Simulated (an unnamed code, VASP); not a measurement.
## BP in VASP and in the unnamed code

```xyz
2
Lattice="0.0170 2.2683 2.2683 2.2683 0.0170 2.2683 2.2853 2.2853 0.0000" Properties=species:S:1:pos:R:3 pbc="T T T"
B     0.0000    0.0000    0.0026
P     1.1427    1.1427    1.1315
```

Change from the starting cell: shear_xy strain +1.5%.

Alike in both runs: task single point; functional PBE; k mesh 10 × 10 × 10; occupations fermi-dirac, width 0.02 eV; no spin polarisation.

|  | VASP | unnamed code |
| --- | --- | --- |
| version | VASP 6.6.1 | unnamed code |
| potentials or method | VASP PAW PBE potentials, release 64 (B, P) | plane waves, PAW |
| plane-wave cutoff (eV) | 520 | 420 |
| valence electrons in the cell | 8 | 8 |

The unnamed code gave:

| Property | Result |
| --- | --- |
| gap on the k mesh at the Fermi level (eV) | 1.16 |
| pressure (GPa) | 1.3 |
| traceless stress, the component that is largest in VASP (GPa) | -2.84 |
| rms of the force components (eV/Å) | 0.006 |

**Question.** What did VASP give for the same quantities?

**Answer.** gap on the k mesh at the Fermi level (eV): 1.16; pressure (GPa): 1.1; traceless stress, the component that is largest in VASP (GPa): -2.84; rms of the force components (eV/Å): 0.006.

Atom by atom the forces differ by 0.000 eV/Å (rms over components). The functional is the same, so the differences come from potentials, cutoffs and numerics.

Cost of the runs:

|  | VASP | unnamed code |
| --- | --- | --- |
| wall time | not given | 4 s |
| run on | 1 core | 4 threads |
| processor | Intel Xeon 6975P-C (Granite Rapids) | Intel Xeon at 2.5 GHz (Skylake/Cascade Lake) |
| launch command | `mpirun -np 1 vasp_std > vasp.out` | `dft run input.yaml --threads 4 --pin off --max-ram 4608MiB --backend cpu --events-out ev --progress --plain --runs-dir out` |

Each run was timed once on a host shared with other jobs, which can slow it. A time includes anything else that the run computed. The unnamed code was a development build. These times show the scale of the cost.
